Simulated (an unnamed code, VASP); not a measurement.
# One calculation of Ru, two programs

```xyz
2
Lattice="2.6743 0.0000 0.0000 -1.3372 2.3160 0.0000 0.0000 0.0000 4.2260" Properties=species:S:1:pos:R:3 pbc="T T T"
Ru    0.0000    1.5440    1.0565
Ru    1.3372    0.7720    3.1695
```

Alike in both runs: task relaxation of cell and atoms; functional LDA; k mesh 15 × 15 × 8; occupations fermi-dirac, width 0.15 eV; no spin polarisation.

|  | VASP | unnamed code |
| --- | --- | --- |
| version | VASP 6.6.1 | unnamed code |
| potentials or method | VASP PAW LDA potentials, release 64 (Ru_pv), cutoff 600 eV | scalar-relativistic, plane waves, PAW |
| valence electrons in the cell | 28 | 32 |

|  | VASP | unnamed code | unnamed code less VASP |
| --- | --- | --- | --- |
| gap on the k mesh at the Fermi level, each at its own relaxed structure (eV) | none | none | - |
| relaxed volume (Å³/atom) | 13.14 | 13.10 | -0.032 |
| relaxed cell length with the largest relative difference (Å) | 4.230 | 4.226 | -0.0037 |

LDA's correlation is that of Perdew and Zunger in VASP and of Perdew and Wang (1992) in the unnamed code. A gap of «none» marks a metal or a gap that the smearing closes. VASP's potentials hold 28 valence electrons a cell and the unnamed code's 32, so a difference there can come from the potentials and not from the codes.

Run times:

- unnamed code: 4.3 s of wall time on 4 threads of an Arm Neoverse V2, started by `dft run input.yaml --threads 4 --pin off --max-ram 10240MiB --backend cpu --events-out ev --progress --plain --runs-dir out`.

Each run was timed once on a host shared with other jobs, which can slow it. The unnamed code's time covers its whole relaxation, of 4 steps. The unnamed code was a development build.
